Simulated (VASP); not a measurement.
# MnS (Fm-3m) in VASP: notebook

MnS is run at these levels: LDA; tasks: single point.

Program: VASP 6.6.1. These are calculated values, not measurements. Logs are shortened: lines on timing, memory, paths and dates and some standing lists are left out, and cuts for length are marked.

## 1. The cell of the first run

The structure is cubic, space group Fm-3m (No. 225). Conventional cell: a = 5.243 Å, b = 5.243 Å, c = 5.243 Å, α = 90.00°, β = 90.00°, γ = 90.00°. Within 3.5 Å of Mn (site symmetry m-3m) lie 6 S at 2.62 Å. S (site symmetry m-3m) has 6 Mn at 2.62 Å within 3.5 Å.

## 2. Single point, LDA, collinear spin, ferromagnetic start

The input, INCAR:

```
SYSTEM = MnS
PREC = Accurate ; ENCUT = 520
EDIFF = 1E-7 ; ISMEAR = -1
SIGMA = 0.05 ; LREAL = .FALSE.
LASPH = .TRUE. ; NELM = 150
ALGO = Normal ; ISIF = 2
LWAVE = .FALSE. ; LCHARG = .FALSE.
ISPIN = 2 ; MAGMOM = 4 0
LORBIT = 11 ; LMAXMIX = 4
NBANDS = 20
```

The input, KPOINTS:

```
regular mesh
0
G
  9 9 9
  0 0 0
```

The input, POSCAR:

```
MnS
1.0
    0.0000000000      2.6217488470      2.6217488470
    2.6217488470      0.0000000000      2.6217488470
    2.6217488470      2.6217488470      0.0000000000
Mn S
1 1
Direct
    0.0000000000      0.0000000000      0.0000000000
    0.5000000000      0.5000000000      0.5000000000
```

Potentials or basis: VASP PAW LDA potentials, release 64 (Mn_pv, S).

Started as:

```bash
cat potpaw_LDA.64/Mn_pv/POTCAR potpaw_LDA.64/S/POTCAR > POTCAR
mpirun -np 1 vasp_std > vasp.out
```

OUTCAR:

```text
SYSTEM = MnS
   PREC = Accurate
   ENCUT = 520
   EDIFF = 1E-7
   ISMEAR = -1
   LREAL = .FALSE.
   LASPH = .TRUE.
   NELM = 150
   ISIF = 2
   ISPIN = 2
   LORBIT = 11

 ion  position               nearest neighbor table
   1  0.000  0.000  0.000-   2 2.62   2 2.62   2 2.62   2 2.62   2 2.62   2 2.62
   2  0.500  0.500  0.500-   1 2.62   1 2.62   1 2.62   1 2.62   1 2.62   1 2.62

  LATTYP: Found a face centered cubic cell.
 ALAT       =     5.2434976940

  Lattice vectors:

 A1 = (   0.0000000000,   2.6217488470,   2.6217488470)
 A2 = (   2.6217488470,   0.0000000000,   2.6217488470)
 A3 = (   2.6217488470,   2.6217488470,   0.0000000000)

Analysis of symmetry for initial positions (statically):
=====================================================================
 Subroutine PRICEL returns:
 Original cell was already a primitive cell.

 Routine SETGRP: Setting up the symmetry group for a
 face centered cubic supercell.

 Subroutine GETGRP returns: Found 48 space group operations
 (whereof 48 operations were pure point group operations)
 out of a pool of 48 trial point group operations.

The static configuration has the point symmetry O_h .

Analysis of symmetry for dynamics (positions and initial velocities):
=====================================================================
 Subroutine PRICEL returns:
 Original cell was already a primitive cell.

 Routine SETGRP: Setting up the symmetry group for a
 face centered cubic supercell.

 Subroutine GETGRP returns: Found 48 space group operations
 (whereof 48 operations were pure point group operations)
 out of a pool of 48 trial point group operations.

The dynamic configuration has the point symmetry O_h .

Analysis of structural, dynamic, and magnetic symmetry:
=====================================================================
 Subroutine PRICEL returns:
 Original cell was already a primitive cell.

 Routine SETGRP: Setting up the symmetry group for a
 face centered cubic supercell.

 Subroutine GETGRP returns: Found 48 space group operations
 (whereof 48 operations were pure point group operations)
 out of a pool of 48 trial point group operations.

The overall configuration has the point symmetry O_h .

 Subroutine INISYM returns: Found 48 space group operations
 (whereof 48 operations are pure point group operations),
 and found     1 'primitive' translations

----------------------------------------------------------------------------------------

                                     Primitive cell

  volume of cell :      36.0415

  direct lattice vectors                    reciprocal lattice vectors
     0.000000000  2.621748847  2.621748847    -0.190712394  0.190712394  0.190712394
     2.621748847  0.000000000  2.621748847     0.190712394 -0.190712394  0.190712394
     2.621748847  2.621748847  0.000000000     0.190712394  0.190712394 -0.190712394

  length of vectors
     3.707712777  3.707712777  3.707712777     0.330323557  0.330323557  0.330323557

  position of ions in fractional coordinates (direct lattice)
     0.000000000  0.000000000  0.000000000
     0.500000000  0.500000000  0.500000000

  ion indices of the primitive-cell ions
   primitive index   ion index
                 1           1
                 2           2

----------------------------------------------------------------------------------------

 KPOINTS: regular mesh

Automatic generation of k-mesh.
 Grid dimensions read from file:
 generate k-points for:    9    9    9

 Generating k-lattice:

  Cartesian coordinates                     Fractional coordinates (reciprocal lattice)
    -0.021190266  0.021190266  0.021190266     0.111111111  0.000000000  0.000000000
     0.021190266 -0.021190266  0.021190266     0.000000000  0.111111111  0.000000000
     0.021190266  0.021190266 -0.021190266     0.000000000  0.000000000  0.111111111

  Length of vectors
     0.036702617  0.036702617  0.036702617

  Shift w.r.t. Gamma in fractional coordinates (k-lattice)
     0.000000000  0.000000000  0.000000000

 Subroutine IBZKPT returns following result:
 ===========================================

 Found     35 irreducible k-points:

 Following reciprocal coordinates:
            Coordinates               Weight
  0.000000  0.000000  0.000000      1.000000
  0.111111  0.000000  0.000000      8.000000
  0.222222  0.000000  0.000000      8.000000
  0.333333  0.000000  0.000000      8.000000
  0.444444  0.000000  0.000000      8.000000
  0.111111  0.111111  0.000000      6.000000
[... 16 lines left out ...]
 -0.333333  0.333333  0.000000     12.000000
  0.444444  0.444444  0.000000      6.000000
 [... further k-points ...]
   k-points           NKPTS =     35   k-points in BZ     NKDIM =     35   number of bands    NBANDS=     20
   number of dos      NEDOS =    301   number of ions     NIONS =      2
   total plane-waves  NPLWV =  21952
   dimension x,y,z NGX =    28 NGY =   28 NGZ =   28
   dimension x,y,z NGXF=    56 NGYF=   56 NGZF=   56
   ions per type =               1   1
   NGX,Y,Z   is equivalent  to a cutoff of  12.55, 12.55, 12.55 a.u.
   NGXF,Y,Z  is equivalent  to a cutoff of  25.11, 25.11, 25.11 a.u.
 SYSTEM =  MnS
   PREC   = accura    normal or accurate (medium, high low for compatibility)
   ISTART =      0    job   : 0-new  1-cont  2-samecut
   ICHARG =      2    charge: 1-file 2-atom 10-const
   ISPIN  =      2    spin polarized calculation?
   LNONCOLLINEAR =      F non collinear calculations
   LSORBIT =      F    spin-orbit coupling
   LASPH  =      T    aspherical Exc in radial PAW
   ENCUT  =  520.0 eV  38.22 Ry    6.18 a.u.   6.89  6.89  6.89*2*pi/ulx,y,z
   NELM   =    150;   NELMIN=  2; NELMDL= -5     # of ELM steps
   EDIFF  = 0.1E-06   stopping-criterion for ELM
   LREAL  =      F    real-space projection
   EDIFFG = 0.1E-05   stopping-criterion for IOM
   NSW    =      0    number of steps for IOM
   IBRION =     -1    ionic relax: 0-MD 1-quasi-New 2-CG
   NFREE  =      0    steps in history (QN), initial steepest desc. (CG)
   ISIF   =      2    stress and relaxation
   ISYM   =      2    0-nonsym 1-usesym 2-fastsym
   POTIM  = 0.5000    time-step for ionic-motion
   TEBEG  =    0.0;   TEEND  =   0.0 temperature during run
   PSTRESS=    0.0 pullay stress
   NELECT =      19.0000    total number of electrons
   NUPDOWN=      -1.0000    fix difference up-down
   EMIN   =  10.00;   EMAX   =-10.00  energy-range for DOS
   EFERMI =   0.00;   METHOD = LEGACY
   ISMEAR =    -1;   SIGMA  =   0.05  broadening in eV -4-tet -1-fermi 0-gaus
   EFERMI_NEDOS =   21; number of points for ismear=-14 and -15
   IALGO  =     38    algorithm
   IMIX   =      4    mixing-type and parameters
     AMIX     =   0.40;   BMIX     =  1.00
     AMIX_MAG =   1.60;   BMIX_MAG =  1.00
  volume/ion in A,a.u.               =      18.02       121.61
  Fermi-wavevector in a.u.,A,eV,Ry     =   1.322488  2.499139 23.796229  1.748973
  Thomas-Fermi vector in A             =   2.452165
   LORBIT       =     11    0 simple, 1 ext, 2 COOP (PROOUT), +10 PAW based schemes
   GGA     = CA    functional components
   LHFCALC =     F    Hartree Fock is set to
   AEXX    =    0.0000 exact exchange contribution
   IVDW    =     0    specifies the selected vdW correction
   LEPSILON=     F    determine dielectric tensor
   LRPA    =     F    only Hartree local field effects (RPA)
 spin polarized calculation
  energy-cutoff  :      520.00
  volume of cell :       36.04
 maximum number of plane-waves:       984
   NGX = 13   NGY = 13   NGZ = 13

 number of electron      18.9999987 magnetization       4.5671142

 Free energy of the ion-electron system (eV)
  ---------------------------------------------------
  ext. energy  EPLUGINS =         0.00000000
  ---------------------------------------------------
  free energy    TOTEN  =       -14.92367929 eV

  energy without entropy =      -14.91372369  energy(sigma->0) =      -14.91870149

 E-fermi :   6.1183     XC(G=0): -10.8826

 val. band max:        6.0909416820   @ k =  -0.4444   0.3333   0.0000
 cond. band min:       6.1240584200   @ k =   0.4444   0.1111   0.0000
 fundamental gap:      0.0331167380
 Fermi energy:         6.1182912673

 spin component 1

 k-point     1 :       0.0000    0.0000    0.0000
  band No.  band energies     occupation
      1     -43.8420      1.00000
      2     -43.8420      1.00000
      3     -43.8420      1.00000
      4      -8.2159      1.00000
      5       3.0605      1.00000
      6       3.0605      1.00000
[... 12 lines left out ...]
     19      17.9188      0.00000
     20      18.1424      0.00000
[... 507 lines left out ...]
 k-point    24 :       0.4444    0.4444    0.0000
  band No.  band energies     occupation
      1     -43.8489      1.00000
      2     -43.8449      1.00000
      3     -43.8449      1.00000
      4      -6.8375      1.00000
      5       0.3619      1.00000
      6       2.5496      1.00000
[... 12 lines left out ...]
     19      20.7728      0.00000
     20      20.7728      0.00000

 [... further k-points ...]

 spin component 2

 k-point     1 :       0.0000    0.0000    0.0000
  band No.  band energies     occupation
      1     -39.8082      1.00000
      2     -39.8082      1.00000
      3     -39.8082      1.00000
      4      -7.9096      1.00000
      5       4.5914      1.00000
      6       4.5914      1.00000
[... 12 lines left out ...]
     19      18.9765      0.00000
     20      19.3853      0.00000
[... 507 lines left out ...]
 k-point    24 :       0.4444    0.4444    0.0000
  band No.  band energies     occupation
      1     -39.8175      1.00000
      2     -39.8121      1.00000
      3     -39.8121      1.00000
      4      -6.5572      1.00000
      5       0.7960      1.00000
      6       3.1251      1.00000
[... 12 lines left out ...]
     19      21.1325      0.00000
     20      21.1325      0.00000

 [... further k-points ...]

------------------------ aborting loop because EDIFF is reached ----------------------------------------

  FORCE on cell =-STRESS in cart. coord.  units (eV):
  Direction    XX          YY          ZZ          XY          YZ          ZX
  --------------------------------------------------------------------------------------
  -------------------------------------------------------------------------------------
  Total       -2.8801851     -2.8801851     -2.8801851      0.0000000      0.0000000     -0.0000000
  in kB     -128.0347117   -128.0347117   -128.0347117      0.0000000      0.0000000     -0.0000000
  external PRESSURE =    -128.0347117 kB  Pullay stress =       0.0000000 kB

 VOLUME and BASIS-vectors are now :
 -----------------------------------------------------------------------------
  energy-cutoff  :      520.00
  volume of cell :       36.04
      direct lattice vectors                 reciprocal lattice vectors
     0.000000000  2.621748847  2.621748847    -0.190712394  0.190712394  0.190712394
     2.621748847  0.000000000  2.621748847     0.190712394 -0.190712394  0.190712394
     2.621748847  2.621748847  0.000000000     0.190712394  0.190712394 -0.190712394

 POSITION                                       TOTAL-FORCE (eV/Angst)
 -----------------------------------------------------------------------------------
      0.00000      0.00000      0.00000         0.000000     -0.000000      0.000000
      2.62175      2.62175      2.62175        -0.000000      0.000000      0.000000
 -----------------------------------------------------------------------------------
    total drift:                               -0.000000      0.000000      0.000000

  FREE ENERGIE OF THE ION-ELECTRON SYSTEM (eV)
  ---------------------------------------------------
  free  energy   TOTEN  =       -14.9236792869 eV

  energy  without entropy=      -14.9137236941  energy(sigma->0) =      -14.91870149

 total charge

# of ion       s       p       d       tot
------------------------------------------
    1        0.219   6.157   4.953  11.328
    2        1.329   2.354   0.000   3.683
--------------------------------------------------
tot          1.548   8.511   4.953  15.011

 magnetization (x)

# of ion       s       p       d       tot
------------------------------------------
    1        0.046   0.032   4.038   4.116
    2        0.024   0.075   0.000   0.099
--------------------------------------------------
tot          0.070   0.107   4.038   4.215
```

It took 50 s on 1 thread of Oxide Virtual Turin-like, shared host; peak memory 0.13 GiB.

Results:

```
Free energy                                           : -14.9237 eV
Pressure                                              : -12.8 GPa
Net moment                                            : 4.57 μB per cell
Site moments                                          : Mn +4.12; S +0.10 μB
Valence electrons inside the program's atomic spheres : Mn 11.33; S 3.68
```

Levels at points of the mesh, in eV from the Fermi level:
Spin up:
```tsv
k point	band 8	band 9	band 10	band 11	band 12	band 13	band 14	band 15	band 16	band 17
(0.00, 0.00, 0.00)	-2.99	-2.99	-1.79	-1.79	-1.79	1.61	8.65	8.65	8.65	10.57
```
Spin down:
```tsv
k point	band 4	band 5	band 6	band 7	band 8	band 9	band 10	band 11
(0.00, 0.00, 0.00)	-14.03	-1.53	-1.53	-1.53	0.10	0.10	0.10	0.21
```

Caveat: the cell stands under tension; a cell with one magnetic atom can't hold antiferromagnetic order, which such compounds often take; semilocal functionals often make such compounds metallic where correlation or magnetic order opens a gap, which also shifts bond lengths.

## 3. Single point, LDA, collinear spin, ferromagnetic start

This run uses another cell than the first one, of 18.37 Å³/atom.

The input, INCAR:

```
PREC = Accurate
ENCUT = 520
EDIFF = 1E-6
ISMEAR = -1
SIGMA = 0.05
LREAL = False
LASPH = True
NELM = 150
ALGO = Fast
ISIF = 2
LWAVE = False
LCHARG = False
ISPIN = 2
MAGMOM = 4 0
LORBIT = 11
LMAXMIX = 4
GGA = CA
NBANDS = 20
```

The input, KPOINTS:

```
regular mesh
0
Gamma
  9 9 9
```

The input, POSCAR:

```
MnS
1.0
    0.0000000000      2.6387736672      2.6387736672
    2.6387736672      0.0000000000      2.6387736672
    2.6387736672      2.6387736672      0.0000000000
Mn S
1 1
Direct
    0.0000000000      0.0000000000      0.0000000000
    0.5000000000      0.5000000000      0.5000000000
```

Potentials or basis: VASP PAW LDA potentials, release 64 (Mn_pv, S).

Started as:

```bash
cat potpaw_LDA.64/Mn_pv/POTCAR potpaw_LDA.64/S/POTCAR > POTCAR
mpirun -np 1 vasp_std > vasp.out
```

It took 74 s on 1 thread of Oxide Virtual Turin-like, shared host; peak memory 0.13 GiB.

It converged, with:

- Free energy: -14.8666 eV
- Pressure: -13.2 GPa
- Net moment: 4.62 μB per cell
- Site moments: Mn +4.16; S +0.10 μB
- Valence electrons inside the program's atomic spheres: Mn 11.31; S 3.68

Levels at points of the mesh, in eV from the Fermi level:
Spin up:
```
           k point  band 8  band 9  band 10  band 11  band 12  band 13  band 14  band 15  band 16  band 17
(0.00, 0.00, 0.00)   -2.98   -2.98    -1.75    -1.75    -1.75     1.48     8.62     8.62     8.62    10.55
```
Spin down:
```tsv
k point	band 4	band 5	band 6	band 7	band 8	band 9	band 10	band 11
(0.00, 0.00, 0.00)	-13.89	-1.49	-1.49	-1.49	0.15	0.15	0.15	0.26
```

Caveat: the cell stands under tension; a cell with one magnetic atom can't hold antiferromagnetic order, which such compounds often take; semilocal functionals often make such compounds metallic where correlation or magnetic order opens a gap, which also shifts bond lengths. With open d or f shells a metallic result of LDA can be an artefact of self-interaction; +U or a hybrid may open a gap.

## 4. Single point, LDA, collinear spin, ferromagnetic start

This run uses another cell than the first one, of 18.73 Å³/atom.

The input, INCAR:

```
ALGO     = Normal         # electronic algorithm
EDIFF    = 1E-7           # SCF threshold, eV
ENCUT    = 520            # plane-wave cutoff, eV
ISIF     = 2              # what is computed and relaxed
ISMEAR   = -1             # smearing method
ISPIN    = 2              # spin polarisation
LASPH    = T              # aspherical terms in the spheres
LCHARG   = F              # write CHGCAR
LMAXMIX  = 4              # l up to which the mixer works
LORBIT   = 11             # projections on sites
LREAL    = F              # projectors in reciprocal space
LWAVE    = F              # write WAVECAR
MAGMOM   = 4 0            # initial moments
NBANDS   = 20             # bands
NELM     = 150            # most SCF steps
PREC     = Accurate       # precision mode
SIGMA    = 0.05           # smearing width, eV
```

The input, KPOINTS:

```
k-points
0
Gamma
  9 9 9
```

The input, POSCAR:

```
MnS
1.0
    0.0000000000      2.6555815960      2.6555815960
    2.6555815960      0.0000000000      2.6555815960
    2.6555815960      2.6555815960      0.0000000000
Mn S
1 1
Direct
    0.0000000000      0.0000000000      0.0000000000
    0.5000000000      0.5000000000      0.5000000000
```

Started as:

```bash
cat potpaw_LDA.64/Mn_pv/POTCAR potpaw_LDA.64/S/POTCAR > POTCAR
mpirun -np 1 vasp_std > vasp.out
```

Run time: 56 s. Hardware: 1 thread of Oxide Virtual Turin-like, shared host; peak memory 0.13 GiB.

The run converged. Its results:

```yaml
Free_energy: -14.8076 eV
Pressure: -13.7 GPa
Net_moment: 4.67 μB per cell
Site_moments: Mn +4.19; S +0.11 μB
Valence_electrons_inside_the_program's_atomic_spheres: Mn 11.29; S 3.68
```

Levels at points of the mesh, in eV from the Fermi level:
Spin up:
```tsv
k point	band 9	band 10	band 11	band 12	band 13	band 14	band 15	band 16
(0.00, 0.00, 0.00)	-2.98	-1.72	-1.72	-1.72	1.36	8.59	8.59	8.59
```
Spin down:
```
           k point  band 4  band 5  band 6  band 7  band 8  band 9  band 10  band 11
(0.00, 0.00, 0.00)  -13.75   -1.45   -1.45   -1.45    0.20    0.20     0.20     0.30
```

Caveat: the cell stands under tension; a cell with one magnetic atom can't hold antiferromagnetic order, which such compounds often take; semilocal functionals often make such compounds metallic where correlation or magnetic order opens a gap, which also shifts bond lengths. With open d or f shells a metallic result of LDA can be an artefact of self-interaction; +U or a hybrid may open a gap.

## 5. The runs side by side

```tsv
cell	gap on the mesh (eV)	pressure (GPa)	moment (μB)
a = 3.708 Å, angles 60.0°, 2 atoms	none	-12.8	4.57
a = 3.732 Å, angles 60.0°, 2 atoms	none	-13.2	4.62
a = 3.756 Å, angles 60.0°, 2 atoms	none	-13.7	4.67
```

Alike in all rows: task single point; level LDA; potentials or basis VASP PAW LDA potentials, release 64 (Mn_pv, S); spin collinear, ferromagnetic start; k mesh 9 × 9 × 9; cutoff (eV) 520; smearing fermi-dirac 0.05 eV.

Caveats: the cell stands under tension; a cell with one magnetic atom can't hold antiferromagnetic order, which such compounds often take; semilocal functionals often make such compounds metallic where correlation or magnetic order opens a gap, which also shifts bond lengths.

Absolute energies hang on the potentials; compare differences alone.

The gap in the log of VASP goes by the Fermi energy; the results here count the filled bands.